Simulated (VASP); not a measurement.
A run of VASP 6.6.1:

File POSCAR:

```
F
1.0
    2.7500000000     -1.6400000000      0.0000000000
    2.7500000000      1.6400000000      0.0000000000
   -1.5347200000      0.0000000000      7.1163900000
F
4
Direct
    0.9680000000      0.6020000000      0.0997000000
    0.3980000000      0.0320000000      0.4003000000
    0.0320000000      0.3980000000      0.9003000000
    0.6020000000      0.9680000000      0.5997000000
```

INCAR.step1

```
SYSTEM = F
  ALGO = Normal
  EDIFF = 1E-4
  ENCUT = 520
  GGA = PE
  ISMEAR = 0
  LASPH = .TRUE.
  LCHARG = .FALSE.
  LREAL = .FALSE.
  LWAVE = .TRUE.
  NBANDS = 22
  NELM = 80
  PREC = Accurate
  SIGMA = 0.02
```

File INCAR.step2:

```
SYSTEM = F
  ALGO = Normal
  EDIFF = 1E-6
  ENCUT = 520
  ISIF = 2
  ISMEAR = 0
  ISTART = 1
  LASPH = .TRUE.
  LCHARG = .FALSE.
  LMIXTAU = .TRUE.
  LREAL = .FALSE.
  LWAVE = .FALSE.
  METAGGA = R2SCAN
  NBANDS = 22
  NELM = 80
  PREC = Accurate
  SIGMA = 0.02
```

The input KPOINTS:

```
k-points
0
G
  8 8 4
  0 0 0
```

Potentials or basis: VASP PAW PBE potentials, release 64 (F).

The run is started by

```sh
$ cat potpaw_PBE.64/F/POTCAR > POTCAR
$ cp INCAR.step1 INCAR
$ mpirun -np 1 vasp_std > vasp.out
$ cp INCAR.step2 INCAR
$ mpirun -np 1 vasp_std > vasp.out
```

Hardware: 1 thread of Intel(R) Xeon(R) 6975P-C (Granite Rapids), on a shared host.

Q: How long does it take, and how much memory?

A: Run time: 2.2 min on 1 thread of Intel(R) Xeon(R) 6975P-C (Granite Rapids) (shared host), peak memory 0.21 GiB. Counts: k points 78.
